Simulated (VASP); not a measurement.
Runs of VASP 6.6.1 on CaGa2. The structure is that of space group P6/mmm (No. 191), or close to it. The cells are those of the table. 

```csv
cell,gap on the mesh (eV),pressure (GPa)
"a = 4.119, b = 4.119, c = 4.391 Å, angles 90.0, 90.0, 120.0°, 3 atoms",none,(a)
"a = 4.508, b = 4.508, c = 3.887 Å, angles 90.0, 90.0, 120.0°, 3 atoms",none,-3.9
"a = 4.119, b = 4.119, c = 4.103 Å, angles 90.0, 90.0, 120.0°, 3 atoms",none,6.6
"a = 4.508, b = 4.508, c = 3.636 Å, angles 90.0, 90.0, 120.0°, 3 atoms",none,-1.9
```

Alike in all rows: task single point; level PBEsol; potentials or basis VASP PAW PBE potentials, release 64 (Ca_sv, Ga_d); no spin polarisation; k mesh 12 × 12 × 10; cutoff (eV) 520; smearing gaussian 0.1 eV.

Estimate the missing entries.

(a) 3.2.

Caveats: the PAW data sets were made with another functional, which shifts forces and pressure a little; the cell stands under pressure (at least some runs); the cell stands under tension (at least some runs).

A k mesh can miss the band edges, and the runs leave out spin-orbit coupling on Ga.

A gap of «none» marks levels without a gap at the run's occupations.

Time and hardware: 4 timed runs behind this (PBEsol single point; inputs of 3 atoms) took 1.8 to 2.4 min of wall time each, on one MPI rank of Intel Xeon Platinum 8488C (Sapphire Rapids). Launch command: `mpirun -np 1 vasp_std > vasp.out`. The hosts were shared, so the times are rough.
